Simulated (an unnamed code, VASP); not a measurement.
## GeP4: VASP beside the unnamed code

INCAR

```
ALGO = Normal
EDIFF = 1E-6
EDIFFG = -0.04
ENCUT = 600
GGA = PE
IBRION = 2
ISIF = 3
ISMEAR = 0
LASPH = T
LCHARG = F
LREAL = F
LWAVE = F
NELM = 80
NSW = 90
PREC = Accurate
SIGMA = 0.1
```

KPOINTS

```
k-points
0
Gamma
  4 4 6
```

The input POSCAR:

```
GeP4
1.0
    3.6272036700     -3.8088156000      0.0000000000
    3.6272036700      3.8088156000      0.0000000000
    0.0000000000      0.0000000000      3.2571181800
Ge P
1 4
Direct
    0.0000000000      0.0000000000      0.0000000000
    0.8105999900      0.1894000100      0.5000000000
    0.1894000100      0.8105999900      0.5000000000
    0.2852000000      0.2852000000      0.0000000000
    0.7148000000      0.7148000000      0.0000000000
```

Input for the unnamed code:

```yaml
crystal:
  lattice:
    - [3.62720367, -3.8088156, 0.0]
    - [3.62720367, 3.8088156, 0.0]
    - [0.0, 0.0, 3.25711818]
  atoms:
    - { symbol: Ge, position: [0.0, 0.0, 0.0] }
    - { symbol: P, position: [0.81059999, 0.18940001, 0.5] }
    - { symbol: P, position: [0.18940001, 0.81059999, 0.5] }
    - { symbol: P, position: [0.2852, 0.2852, 0.0] }
    - { symbol: P, position: [0.7148, 0.7148, 0.0] }
basis:
  ecutwfc: 420
kpoints:
  mp_grid: { grid: [4, 4, 6] }
hamiltonian:
  xc: pbe
scf:
  occupations: { method: gaussian, width: 0.1 }
  lower_state_search: "off"
output:
  forces: true
  stress: true
  eigenvalues: true
relax:
  adjacent_minimum: "off"
  f_tol: 0.04
  max_steps: 70
  cell: { stress_tol: 0.4 }
```

Alike in both runs: task relaxation of cell and atoms; functional PBE; k mesh 4 × 4 × 6; occupations gaussian, width 0.1 eV; no spin polarisation.

```csv
,VASP,unnamed code
version,VASP 6.6.1,unnamed code
potentials or method,"VASP PAW PBE potentials, release 64 (Ge_d, P)","scalar-relativistic, plane waves, PAW"
plane-wave cutoff (eV),600,420
valence electrons in the cell,34,34
```

|  | VASP | unnamed code | unnamed code less VASP |
| --- | --- | --- | --- |
| gap on the k mesh at the Fermi level, each at its own relaxed structure (eV) | none | none | - |
| relaxed volume (Å³/atom) | 17.90 | 17.81 | -0.093 |
| relaxed length of the cell vector where the two differ most in proportion (Å) | 5.156 | 5.140 | -0.0160 |

A gap of «none» marks a metal or a gap that the smearing closes.

Run times:

|  | VASP | unnamed code |
| --- | --- | --- |
| wall time | not given | 30 s |
| run on | 1 core | 1 thread |
| processor | Intel Xeon Platinum 8259CL (Skylake/Cascade Lake) | Arm Neoverse V2 |
| launch command | `mpirun -np 1 vasp_std > vasp.out` | `dft run input.yaml --threads 1 --pin off --max-ram 2560MiB --backend cpu --events-out ev --progress --plain --runs-dir out` |

Each run was timed once on a shared host, so it is rough. The unnamed code's time covers its whole relaxation, of 9 steps. The unnamed code was a development build. These times show the scale of the cost.
